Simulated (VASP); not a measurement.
Set up this calculation in VASP 6.6.1, as the native input.

```
Task                   : single point
Functional             : PBE
Potentials or basis    : VASP PAW PBE potentials, release 64 (Cm, P)
Cutoff                 : 520 eV
k mesh                 : 10 × 10 × 10
Occupations            : gaussian, width 0.05 eV
Spin                   : collinear spin
Starting moments       : [7.43, 0.0] μB
Dipole correction      : no
Further INCAR settings : ALGO = Normal; EDIFF = 1e-06; NBANDS = 22
```

The structure of CmP lies in POSCAR:

```
CmP
1.0
    3.5501961225      0.0000000000      0.0000000000
    0.0000000000      3.5501961225      0.0000000000
    0.0000000000      0.0000000000      3.5501961225
Cm P
1 1
Direct
    0.0000000000      0.0000000000      0.0000000000
    0.5000000000      0.5000000000      0.5000000000
```

The input as run:

INCAR

```
SYSTEM = CmP
ALGO = Normal ; EDIFF = 1E-6
ENCUT = 520 ; GGA = PE
ISIF = 2 ; ISMEAR = 0
ISPIN = 2 ; LASPH = .TRUE.
LCHARG = .FALSE. ; LMAXMIX = 6
LORBIT = 11 ; LREAL = .FALSE.
LWAVE = .FALSE. ; MAGMOM = 7.43 0
NBANDS = 22 ; NELM = 150
PREC = Accurate ; SIGMA = 0.05
```

KPOINTS

```
k-points
0
G
  10 10 10
  0 0 0
```

Potentials or basis: VASP PAW PBE potentials, release 64 (Cm, P).

The run is started by

```bash
$ cat potpaw_PBE.64/Cm/POTCAR potpaw_PBE.64/P/POTCAR > POTCAR
$ mpirun -np 1 vasp_std > vasp.out
```

Results of the run:

| Property | Result |
| --- | --- |
| Pressure | -3.8 GPa |
| Band gap on the k mesh | zero (filled and empty bands overlap) |
| Net moment | 6.98 μB per cell |
| Site moments | Cm +6.76; P -0.10 μB |
| Valence electrons inside the program's atomic spheres | Cm 16.16; P 2.49 |

Caveat: the magnetic or orbital state may not be the lowest; the cell stands under tension; spin-orbit coupling is left out, which moves the levels of the heavy elements.

Wall time 69 s on 1 thread of Intel(R) Xeon(R) 6975P-C (Granite Rapids) (shared host), peak memory 0.25 GiB.
